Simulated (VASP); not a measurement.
InBi, 2 atoms in the cell. Symmetry: I-4m2, No. 119, tetragonal system. Conventional cell: a = 4.781 Å, b = 4.781 Å, c = 6.630 Å, α = 90.00°, β = 90.00°, γ = 90.00°. In (site symmetry -4m2) has 4 Bi at 2.91 Å within 3.8 Å. Bi (site symmetry -4m2) has 4 In at 2.91 Å within 3.8 Å.  This cell differs from its parent crystal: uniaxial x strain -1.9%.

* Program: VASP 6.6.1
* Task: single point
* Functional: HSE06
* Potentials or basis: VASP PAW PBE potentials, release 64 (In_d, Bi_d)
* Cutoff: 520 eV
* k mesh: 4 × 4 × 4
* Occupations: fermi-dirac, width 0.02 eV
* Spin: no spin polarisation
* Dipole correction: no
* Grid for exact exchange (PRECFOCK): Normal
* Further INCAR settings: ALGO = Normal; EDIFF = 1e-07; NBANDS = 21
* Share of exact exchange: 0.25
* Screening parameter: 0.2079 1/Å

Potentials or basis: VASP PAW PBE potentials, release 64 (In_d, Bi_d).

Launch:

```bash
$ cat potpaw_PBE.64/In_d/POTCAR potpaw_PBE.64/Bi_d/POTCAR > POTCAR
$ cp INCAR.step1 INCAR
$ mpirun -np 1 vasp_std > vasp.out
$ cp INCAR.step2 INCAR
$ mpirun -np 1 vasp_std > vasp.out
```

Hardware: 1 thread of Intel(R) Xeon(R) 6975P-C (Granite Rapids) (shared host).

Question: Estimate the wall time of this run.

Answer: Wall time 36 min on 1 thread of Intel(R) Xeon(R) 6975P-C (Granite Rapids), with other jobs on the host, peak memory 0.33 GiB. Counts: k points 13.
